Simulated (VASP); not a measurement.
A run of VASP 6.6.1 is set up as follows.

The input INCAR:

```
PREC = Accurate
ENCUT = 600
EDIFF = 1E-7
ISMEAR = 0
SIGMA = 0.1
LREAL = False
LASPH = True
NELM = 100
ALGO = Normal
ISIF = 3
LWAVE = False
LCHARG = False
GGA = PE
IBRION = 2
NSW = 100
EDIFFG = -0.01
```

Contents of KPOINTS:

```
Automatic mesh
0
Gamma
  10 10 10
```

Contents of POSCAR:

```
BiTe3
1.0
    4.9098346817      0.0000000000      0.0000000000
    0.0000000000      4.9098346817      0.0000000000
    0.0000000000      0.0000000000      4.9098346817
Bi Te
1 3
Direct
    0.0000000000      0.0000000000      0.0000000000
    0.0000000000      0.5000000000      0.5000000000
    0.5000000000      0.0000000000      0.5000000000
    0.5000000000      0.5000000000      0.0000000000
```

Potentials or basis: VASP PAW PBE potentials, release 64 (Bi_d, Te).

Run with:

```sh
$ cat potpaw_PBE.64/Bi_d/POTCAR potpaw_PBE.64/Te/POTCAR > POTCAR
$ mpirun -np 1 vasp_std > vasp.out
```

Problem. Estimate the space group after relaxing (to 0.1 Å).

Solution. Pm-3m (No. 221).

Problem. Predict the relaxed volume.

Solution. 29.34 Å³/atom.

Step by step:
```
step  energy change (eV)  largest force (eV/Å)  pressure (GPa)  volume (Å³)
   1              0.0000                0.0000           -0.43       118.36
   2             -0.0012                0.0000            0.17       117.00
   3             -0.0013                0.0000            0.00       117.37
```

Caveat: an odd number of electrons without spin polarisation forces a metal; a magnetic or distorted state may lie lower.

The PBE cell relaxation behind this (4 atoms in its input) took 4.9 min of wall time on one MPI rank of Intel Xeon 8481C. The host was shared, so the time is rough.
